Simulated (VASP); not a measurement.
# Dy2Be3O (R-3m) in VASP: a series of runs

Runs on Dy2Be3O. Level: PBE. Tasks: single point, relaxation of cell and atoms.

All numbers are computed with VASP 6.6.1; they aren't measurements. Logs are shortened: lines on timing, memory, paths and dates and some standing lists are left out, and cuts for length are marked.

## (1) The cell of the first run

Symmetry: R-3m, No. 166, trigonal system. The conventional cell has a = 4.892 Å, b = 4.892 Å, c = 10.685 Å, α = 90.00°, β = 90.00°, γ = 120.00°. Within 3.5 Å of Dy (site symmetry 3m) lie 9 Be at 2.63 to 2.79 Å and 4 Dy at 2.69 to 2.96 Å and 3 O at 2.86 Å. Within 3.0 Å of Be (site symmetry 2/m) lie 2 O at 2.27 Å and 4 Be at 2.45 Å and 6 Dy at 2.63 to 2.79 Å. O (site symmetry -3m) has 6 Be at 2.27 Å and 6 Dy at 2.86 Å within 3.0 Å.

The cell was generated, and may not be a known phase.

## (2) Single point, PBE

File INCAR:

```
SYSTEM = Dy2Be3O
PREC = Accurate
ENCUT = 800
EDIFF = 1E-6
ISMEAR = 0
SIGMA = 0.1
LREAL = .False.
LASPH = .True.
NELM = 300
ALGO = All
ISIF = 2
LWAVE = .False.
LCHARG = .False.
GGA = PE
NBANDS = 35
GGA_COMPAT = .False.
LMAXMIX = 6
ISEARCH = 1
KPAR = 4
```

File KPOINTS:

```
Automatic mesh
0
Gamma
  6 6 6
  0 0 0
```

File POSCAR:

```
Dy2Be3O
1.0
    2.4461823300      1.4123040300      3.5616143600
   -2.4461823300      1.4123040300      3.5616143600
    0.0000000000     -2.8246080500      3.5616143600
Dy Be O
2 3 1
Direct
    0.3743034900      0.3743034900      0.3743034900
    0.6256965100      0.6256965100      0.6256965100
    0.0000000000      0.0000000000      0.5000000000
    0.0000000000      0.5000000000      0.0000000000
    0.5000000000      0.0000000000      0.0000000000
    0.0000000000      0.0000000000      0.0000000000
```

Potentials or basis: VASP PAW PBE potentials, release 64 (Dy, Be, O).

Started as:

```console
cat potpaw_PBE.64/Dy/POTCAR potpaw_PBE.64/Be/POTCAR potpaw_PBE.64/O/POTCAR > POTCAR
mpirun -np 4 vasp_std > vasp.out
```

OUTCAR:

```text
SYSTEM = Dy2Be3O
   PREC = Accurate
   ENCUT = 800
   EDIFF = 1E-6
   ISMEAR = 0
   LREAL = .False.
   LASPH = .True.
   NELM = 300
   ISIF = 2
   GGA = PE

 ion  position               nearest neighbor table
   1  0.374  0.374  0.374-   4 2.63   5 2.63   3 2.63   2 2.69   4 2.79   5 2.79   3 2.79   3 2.79
                             4 2.79   5 2.79   2 2.96   2 2.96   2 2.96
   2  0.626  0.626  0.626-   4 2.63   5 2.63   3 2.63   1 2.69   4 2.79   5 2.79   3 2.79   3 2.79
                             5 2.79   4 2.79   1 2.96   1 2.96   1 2.96
   3  0.000  0.000  0.500-   1 2.63   2 2.63   2 2.79   2 2.79   1 2.79   1 2.79
   4  0.000  0.500  0.000-   1 2.63   2 2.63   2 2.79   1 2.79   2 2.79   1 2.79
   5  0.500  0.000  0.000-   1 2.63   2 2.63   2 2.79   1 2.79   2 2.79   1 2.79
   6  0.000  0.000  0.000-

  LATTYP: Found a trigonal (rhomboedric) cell.
 ALAT       =     4.5457130919
 COS(alpha) =     0.4208332746

  Lattice vectors:

 A1 = (   2.4461823300,   1.4123040300,   3.5616143600)
 A2 = (  -2.4461823300,   1.4123040300,   3.5616143600)
 A3 = (   0.0000000000,  -2.8246080500,   3.5616143600)

Analysis of symmetry for initial positions (statically):
=====================================================================
 Subroutine PRICEL returns:
 Original cell was already a primitive cell.

 Routine SETGRP: Setting up the symmetry group for a
 trigonal (rhombohedral) supercell.

 Subroutine GETGRP returns: Found 12 space group operations
 (whereof 12 operations were pure point group operations)
 out of a pool of 12 trial point group operations.

The static configuration has the point symmetry D_3d.

Analysis of symmetry for dynamics (positions and initial velocities):
=====================================================================
 Subroutine PRICEL returns:
 Original cell was already a primitive cell.

 Routine SETGRP: Setting up the symmetry group for a
 trigonal (rhombohedral) supercell.

 Subroutine GETGRP returns: Found 12 space group operations
 (whereof 12 operations were pure point group operations)
 out of a pool of 12 trial point group operations.

The dynamic configuration has the point symmetry D_3d.

 Subroutine INISYM returns: Found 12 space group operations
 (whereof 12 operations are pure point group operations),
 and found     1 'primitive' translations

----------------------------------------------------------------------------------------

                                     Primitive cell

  volume of cell :      73.8270

  direct lattice vectors                    reciprocal lattice vectors
     2.446182330  1.412304030  3.561614360     0.204400136  0.118010473  0.093590518
    -2.446182330  1.412304030  3.561614360    -0.204400136  0.118010473  0.093590518
     0.000000000 -2.824608050  3.561614360     0.000000000 -0.236020947  0.093590518

  length of vectors
     4.545713092  4.545713092  4.545713089     0.253899729  0.253899729  0.253899729

  position of ions in fractional coordinates (direct lattice)
     0.374303490  0.374303490  0.374303490
     0.625696510  0.625696510  0.625696510
     1.000000000  1.000000000  0.500000000
     1.000000000  0.500000000  0.000000000
     0.500000000  1.000000000  0.000000000
     0.000000000  0.000000000  0.000000000

  ion indices of the primitive-cell ions
   primitive index   ion index
                 1           1
                 2           2
                 3           3
                 4           4
                 5           5
                 6           6

----------------------------------------------------------------------------------------

 KPOINTS: Automatic mesh

Automatic generation of k-mesh.
 Grid dimensions read from file:
 generate k-points for:    6    6    6

 Generating k-lattice:

  Cartesian coordinates                     Fractional coordinates (reciprocal lattice)
     0.034066689  0.019668412  0.015598420     0.166666667  0.000000000 -0.000000000
    -0.034066689  0.019668412  0.015598420     0.000000000  0.166666667 -0.000000000
     0.000000000 -0.039336824  0.015598420     0.000000000  0.000000000  0.166666667

  Length of vectors
     0.042316621  0.042316621  0.042316621

  Shift w.r.t. Gamma in fractional coordinates (k-lattice)
     0.000000000  0.000000000  0.000000000

 Subroutine IBZKPT returns following result:
 ===========================================

 Found     32 irreducible k-points:

 Following reciprocal coordinates:
            Coordinates               Weight
  0.000000  0.000000  0.000000      1.000000
  0.166667  0.000000 -0.000000      6.000000
  0.333333 -0.000000 -0.000000      6.000000
  0.500000 -0.000000 -0.000000      3.000000
  0.166667  0.166667 -0.000000      6.000000
  0.333333  0.166667  0.000000     12.000000
[... 16 lines left out ...]
  0.500000  0.500000  0.166667      6.000000
 -0.333333  0.500000  0.166667     12.000000
 [... further k-points ...]
   k-points           NKPTS =     32   k-points in BZ     NKDIM =     32   number of bands    NBANDS=     35
   number of dos      NEDOS =    301   number of ions     NIONS =      6
   total plane-waves  NPLWV =  74088
   dimension x,y,z NGX =    42 NGY =   42 NGZ =   42
   dimension x,y,z NGXF=    84 NGYF=   84 NGZF=   84
   ions per type =               2   3   1
   NGX,Y,Z   is equivalent  to a cutoff of  15.36, 15.36, 15.36 a.u.
   NGXF,Y,Z  is equivalent  to a cutoff of  30.72, 30.72, 30.72 a.u.
 SYSTEM =  Dy2Be3O
   PREC   = accura    normal or accurate (medium, high low for compatibility)
   ISTART =      0    job   : 0-new  1-cont  2-samecut
   ICHARG =      2    charge: 1-file 2-atom 10-const
   ISPIN  =      1    spin polarized calculation?
   LNONCOLLINEAR =      F non collinear calculations
   LSORBIT =      F    spin-orbit coupling
   LASPH  =      T    aspherical Exc in radial PAW
   ENCUT  =  800.0 eV  58.80 Ry    7.67 a.u.  10.48 10.48 10.48*2*pi/ulx,y,z
   NELM   =    300;   NELMIN=  2; NELMDL= -5     # of ELM steps
   EDIFF  = 0.1E-05   stopping-criterion for ELM
   LREAL  =      F    real-space projection
   EDIFFG = 0.1E-04   stopping-criterion for IOM
   NSW    =      0    number of steps for IOM
   IBRION =     -1    ionic relax: 0-MD 1-quasi-New 2-CG
   NFREE  =      0    steps in history (QN), initial steepest desc. (CG)
   ISIF   =      2    stress and relaxation
   ISYM   =      2    0-nonsym 1-usesym 2-fastsym
   POTIM  = 0.5000    time-step for ionic-motion
   TEBEG  =    0.0;   TEEND  =   0.0 temperature during run
   PSTRESS=    0.0 pullay stress
   NELECT =      52.0000    total number of electrons
   NUPDOWN=      -1.0000    fix difference up-down
   EMIN   =  10.00;   EMAX   =-10.00  energy-range for DOS
   EFERMI =   0.00;   METHOD = LEGACY
   ISMEAR =     0;   SIGMA  =   0.10  broadening in eV -4-tet -1-fermi 0-gaus
   EFERMI_NEDOS =   21; number of points for ismear=-14 and -15
   IALGO  =     58    algorithm
   IMIX   =      4    mixing-type and parameters
     AMIX     =   0.40;   BMIX     =  1.00
     AMIX_MAG =   1.60;   BMIX_MAG =  1.00
  volume/ion in A,a.u.               =      12.30        83.03
  Fermi-wavevector in a.u.,A,eV,Ry     =   1.456591  2.752557 28.866892  2.121657
  Thomas-Fermi vector in A             =   2.573491
   LORBIT       =      0    0 simple, 1 ext, 2 COOP (PROOUT), +10 PAW based schemes
   GGA     = PE    functional components
   LHFCALC =     F    Hartree Fock is set to
   AEXX    =    0.0000 exact exchange contribution
   IVDW    =     0    specifies the selected vdW correction
   LEPSILON=     F    determine dielectric tensor
   LRPA    =     F    only Hartree local field effects (RPA)
 non-spin polarized calculation
 Gauss-broadening in eV      SIGMA  =   0.10
  energy-cutoff  :      800.00
  volume of cell :       73.83
 maximum number of plane-waves:      3839
 NGX is ok and might be reduce to    42

 number of electron      52.0000006 magnetization

 Free energy of the ion-electron system (eV)
  ---------------------------------------------------
  ext. energy  EPLUGINS =         0.00000000
  ---------------------------------------------------
  free energy    TOTEN  =       -25.17906932 eV

  energy without entropy =      -24.95641952  energy(sigma->0) =      -25.06774442

 E-fermi :   5.1063     XC(G=0): -11.6097

 val. band max:        5.1036233847   @ k =  -0.3333   0.3333   0.3333
 cond. band min:       5.1055740085   @ k =   0.5000   0.5000   0.1667
 fundamental gap:      0.0019506238
 Fermi energy:         5.1063037956

 k-point     1 :       0.0000    0.0000    0.0000
  band No.  band energies     occupation
      1     -39.8261      2.00000
      2     -39.3199      2.00000
      3     -16.8361      2.00000
      4     -16.3732      2.00000
      5     -16.3732      2.00000
      6     -15.6023      2.00000
[... 27 lines left out ...]
     34       8.7801      0.00000
     35       8.7816      0.00000

 k-point     2 :       0.1667    0.0000   -0.0000
  band No.  band energies     occupation
      1     -39.8071      2.00000
      2     -39.3399      2.00000
      3     -16.8702      2.00000
      4     -16.4305      2.00000
      5     -16.4130      2.00000
      6     -15.6018      2.00000
[... 27 lines left out ...]
     34       8.3625      0.00000
     35       9.3692      0.00000

 k-point     3 :       0.3333   -0.0000   -0.0000
  band No.  band energies     occupation
      1     -39.7632      2.00000
      2     -39.3858      2.00000
      3     -16.9260      2.00000
      4     -16.5830      2.00000
      5     -16.4823      2.00000
      6     -15.5325      2.00000
[... 27 lines left out ...]
     34       8.6525      0.00000
     35       9.6266      0.00000
[... 723 lines left out ...]
 k-point    23 :       0.5000    0.5000    0.1667
  band No.  band energies     occupation
      1     -39.6376      2.00000
      2     -39.5141      2.00000
      3     -17.0529      2.00000
      4     -16.7665      2.00000
      5     -16.3310      2.00000
      6     -15.8264      2.00000
[... 27 lines left out ...]
     34       7.2283      0.00000
     35       8.0237      0.00000

 k-point    24 :      -0.3333    0.5000    0.1667
  band No.  band energies     occupation
      1     -39.6461      2.00000
      2     -39.5057      2.00000
      3     -17.0567      2.00000
      4     -16.8324      2.00000
      5     -16.1839      2.00000
      6     -15.9178      2.00000
[... 27 lines left out ...]
     34       7.9722      0.00000
     35       8.3056      0.00000

 [... further k-points ...]

------------------------ aborting loop because EDIFF is reached ----------------------------------------

  FORCE on cell =-STRESS in cart. coord.  units (eV):
  Direction    XX          YY          ZZ          XY          YZ          ZX
  --------------------------------------------------------------------------------------
  -------------------------------------------------------------------------------------
  Total       -1.9556473     -1.9556473     11.7448829      0.0000000      0.0000000      0.0000000
  in kB      -42.4410330    -42.4410330    254.8849004      0.0000000      0.0000002      0.0000000
  external PRESSURE =      56.6676115 kB  Pullay stress =       0.0000000 kB

 VOLUME and BASIS-vectors are now :
 -----------------------------------------------------------------------------
  energy-cutoff  :      800.00
  volume of cell :       73.83
      direct lattice vectors                 reciprocal lattice vectors
     2.446182330  1.412304030  3.561614360     0.204400136  0.118010473  0.093590518
    -2.446182330  1.412304030  3.561614360    -0.204400136  0.118010473  0.093590518
     0.000000000 -2.824608050  3.561614360     0.000000000 -0.236020947  0.093590518

 POSITION                                       TOTAL-FORCE (eV/Angst)
 -----------------------------------------------------------------------------------
      0.00000      0.00000      3.99937         0.000000      0.000000      0.789171
      0.00000      0.00000      6.68547         0.000000     -0.000000     -0.789171
      0.00000     -1.41230      1.78081         0.000000     -0.000000     -0.000000
     -1.22309      0.70615      1.78081        -0.000000     -0.000000     -0.000000
      1.22309      0.70615      1.78081        -0.000000     -0.000000     -0.000000
      0.00000      0.00000      0.00000        -0.000000     -0.000000     -0.000000
 -----------------------------------------------------------------------------------
    total drift:                                0.000000     -0.000000      0.000000

  FREE ENERGIE OF THE ION-ELECTRON SYSTEM (eV)
  ---------------------------------------------------
  free  energy   TOTEN  =       -25.1790693230 eV

  energy  without entropy=      -24.9564136283  energy(sigma->0) =      -25.06774148
```

Wall time 7.4 min (4 MPI ranks of Intel Xeon Platinum 8259CL at 2.50GHz (Skylake/Cascade Lake), shared host); peak memory 0.5 GiB.

Results:

| Item | Value |
| --- | --- |
| Free energy | -25.1791 eV |
| Pressure | 5.7 GPa |
| Largest force | 0.789 eV/Å |
| Band gap on the k mesh | zero (bands 26 and 27 overlap by 0.06 eV) |

Forces in eV/Å, atoms in the order of the input:
```
Dy   0.000  0.000  0.789
Dy   0.000  0.000 -0.789
Be   0.000  0.000  0.000
Be   0.000  0.000  0.000
Be   0.000  0.000  0.000
O    0.000  0.000  0.000
```

Levels at points of the mesh, in eV from the Fermi level:
| k point | band 23 | band 24 | band 25 | band 26 | band 27 | band 28 | band 29 | band 30 |
| --- | --- | --- | --- | --- | --- | --- | --- | --- |
| (0.00, 0.00, 0.00) | -0.11 | 0.00 | 0.00 | 0.01 | 0.05 | 0.11 | 0.11 | 0.18 |
| (0.50, 0.00, 0.00) | -0.18 | -0.08 | -0.03 | -0.02 | 0.03 | 0.04 | 0.10 | 0.62 |
| (0.50, 0.50, 0.00) | -0.18 | -0.14 | -0.06 | -0.02 | -0.01 | 0.02 | 0.10 | 1.05 |
| (0.50, 0.50, 0.50) | -0.16 | -0.14 | -0.05 | -0.05 | 0.02 | 0.10 | 0.44 | 0.44 |

Caveat: the stress differs along the axes, from -4 to 25 GPa; spin-orbit coupling is left out, which moves the levels of the heavy elements; the run has no spin polarisation; semilocal functionals describe open f shells poorly, which spoils levels, moments and volumes.

(Part 1 of 2 ends here.)
